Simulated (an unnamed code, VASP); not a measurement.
**ReS: VASP beside the unnamed code**

```xyz
4
Lattice="0.0000 2.6047 2.6047 2.6047 0.0000 2.6047 5.2094 5.2094 0.0000" Properties=species:S:1:pos:R:3 pbc="T T T"
Re    0.0000    0.0000    0.0000
Re    2.6047    2.6047    0.0000
S     1.3023    1.3023    1.3023
S     3.9070    3.9070    1.3023
```

Alike in both runs: task single point; functional r2SCAN; k mesh 12 × 12 × 6; occupations gaussian, width 0.05 eV; collinear spin.

|  | VASP | unnamed code |
| --- | --- | --- |
| version | VASP 6.6.1 | unnamed code |
| potentials or method | VASP PAW PBE potentials, release 64 (Re, S) | scalar-relativistic, plane waves, PAW |
| plane-wave cutoff (eV) | 660 | 500 |
| valence electrons in the cell | 26 | 42 |

|  | VASP | unnamed code | unnamed code less VASP |
| --- | --- | --- | --- |
| gap on the k mesh at the Fermi level (eV) | none | none | - |
| pressure (GPa) | 1.7 | 0.0 | -1.70 |
| net moment per atom (μB) | 0.00 | 0.10 | +0.102 |
| size of the moment on the site where the two differ most (μB) | 0.00 | 0.12 | +0.116 |

The net moments are unlike, so the other rows may belong to different states. VASP's potentials were made for PBE, not for r2SCAN. Site moments also hang on the region over which each program counts them. A gap of «none» marks a metal or a gap that the smearing closes. VASP's potentials hold 26 valence electrons a cell and the unnamed code's 42, so a difference there can come from the potentials and not from the codes. The unnamed code's warnings: seeded moment not kept, stability check not made.

Neither program's run includes spin-orbit coupling.

Time and hardware:

|  | VASP | unnamed code |
| --- | --- | --- |
| wall time | not given | 6.9 min |
| run on | 1 core | 2 threads |
| processor | virtual AMD Turin | Arm Neoverse V1 |
| launch command | `mpirun -np 1 vasp_std > vasp.out` | `dft run input.yaml --threads 2 --pin off --max-ram 2662MiB --backend cpu --events-out ev --progress --plain --runs-dir out` |

Each time is that of a single run on a shared host, so it is rough. A run may also have computed things that aren't shown. The unnamed code was a development build. These times show the scale of the cost.
